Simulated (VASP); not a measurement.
A run of VASP 6.6.1:

INCAR

```
ALGO = Normal
EDIFF = 1E-6
ENCUT = 600
GGA = PE
GGA_COMPAT = F
ISIF = 2
ISMEAR = 0
LASPH = T
LCHARG = F
LREAL = Auto
LWAVE = F
NBANDS = 234
NELM = 120
PREC = Accurate
SIGMA = 0.01
```

File KPOINTS:

```
k-points
0
Gamma
  1 1 1
```

File POSCAR:

```
SiO2
1.0
   -4.9545800000      4.9545800000      7.3113420000
    4.9545800000     -4.9545800000      7.3113420000
    7.4318700000      7.4318700000    -10.9670130000
Si O
24 48
Direct
    0.0092360000     -0.0026180000      0.0010400000
    0.3755790000      0.1282990000      0.1629750000
   -0.0029360000      0.0010600000      0.3339390000
    0.3752090000      0.1216250000      0.5005050000
    0.0055330000     -0.0043720000      0.6661060000
    0.3664400000      0.1255640000      0.8286980000
   -0.0049700000      0.5064970000      0.0023650000
    0.3724120000      0.6169070000      0.1642220000
   -0.0047690000      0.4998730000      0.3312980000
    0.3707170000      0.6239780000      0.5016630000
    0.0011800000      0.5079760000      0.6691800000
    0.3779730000      0.6267990000      0.8317660000
    0.5030090000      0.0004020000      0.0005970000
    0.8728710000      0.1274500000      0.1703600000
    0.5006490000     -0.0064500000      0.3369430000
    0.8711710000      0.1290090000      0.4968690000
    0.5029620000     -0.0007660000      0.6645070000
    0.8724520000      0.1300150000      0.8337140000
    0.4999740000      0.5052830000     -0.0033590000
    0.8700140000      0.6242340000      0.1647040000
    0.4956230000      0.4994270000      0.3319500000
    0.8802660000      0.6270100000      0.5055750000
    0.4911550000      0.4989270000      0.6649930000
    0.8729100000      0.6287910000      0.8330710000
    0.1858620000      0.1079250000      0.1127660000
    0.4825600000      0.3104760000      0.2815070000
    0.3855260000      0.0641670000      0.0496300000
    0.4248690000      0.0188100000      0.2167060000
    0.1814270000      0.1165950000      0.4455960000
    0.4850770000      0.3125760000      0.6161720000
    0.3881330000      0.0644070000      0.3748330000
    0.4365760000      0.0129640000      0.5495870000
    0.1807520000      0.1197300000      0.7837790000
    0.4853380000      0.3126570000      0.9447570000
    0.3843930000      0.0636660000      0.7117590000
    0.4380630000      0.0066520000      0.8843780000
    0.1867520000      0.6063940000      0.1160060000
    0.4893380000      0.8117580000      0.2807540000
    0.3917200000      0.5607940000      0.0529950000
    0.4357030000      0.5200690000      0.2166470000
    0.1783120000      0.6102050000      0.4481840000
    0.4847990000      0.8152200000      0.6117660000
    0.3912600000      0.5610880000      0.3843750000
    0.4361260000      0.5123000000      0.5493470000
    0.1895010000      0.6187860000      0.7785590000
    0.4888150000      0.8161720000      0.9494260000
    0.3918900000      0.5677070000      0.7234170000
    0.4423880000      0.5204130000      0.8850800000
    0.6866170000      0.1116660000      0.1171010000
    0.9857510000      0.3160350000      0.2828080000
    0.8842330000      0.0581900000      0.0528810000
    0.9398370000      0.0183370000      0.2182910000
    0.6847170000      0.1113740000      0.4477080000
    0.9829750000      0.3159500000      0.6173120000
    0.8905640000      0.0610390000      0.3821400000
    0.9354920000      0.0119150000      0.5509350000
    0.6883570000      0.1119370000      0.7837890000
    0.9863830000      0.3171210000      0.9510470000
    0.8778080000      0.0619130000      0.7255190000
    0.9323740000      0.0145780000      0.8872440000
    0.6832260000      0.6131380000      0.1163030000
    0.9859250000      0.8108890000      0.2829560000
    0.8886260000      0.5596070000      0.0524220000
    0.9389680000      0.5144270000      0.2195690000
    0.6937120000      0.6094270000      0.4460460000
    0.9878050000      0.8113820000      0.6151790000
    0.8849120000      0.5648750000      0.3848940000
    0.9390920000      0.5153320000      0.5486930000
    0.6934630000      0.6116100000      0.7840730000
    0.9878970000      0.8156820000      0.9456140000
    0.8934140000      0.5629270000      0.7151670000
    0.9399250000      0.5154730000      0.8877950000
```

Potentials or basis: VASP PAW PBE potentials, release 64 (Si, O).

Run with:

```console
$ cat potpaw_PBE.64/Si/POTCAR potpaw_PBE.64/O/POTCAR > POTCAR
$ mpirun -np 1 vasp_gam > vasp.out
```

Hardware: 1 thread of Intel(R) Xeon(R) Platinum 8488C (Sapphire Rapids) (shared host).

Problem. How long does it take, and how much memory?

Solution. It took 15 min on 1 thread of Intel(R) Xeon(R) Platinum 8488C (Sapphire Rapids), on a shared host, peak memory 1.5 GiB. Counts: scf iterations 18, k points 1.
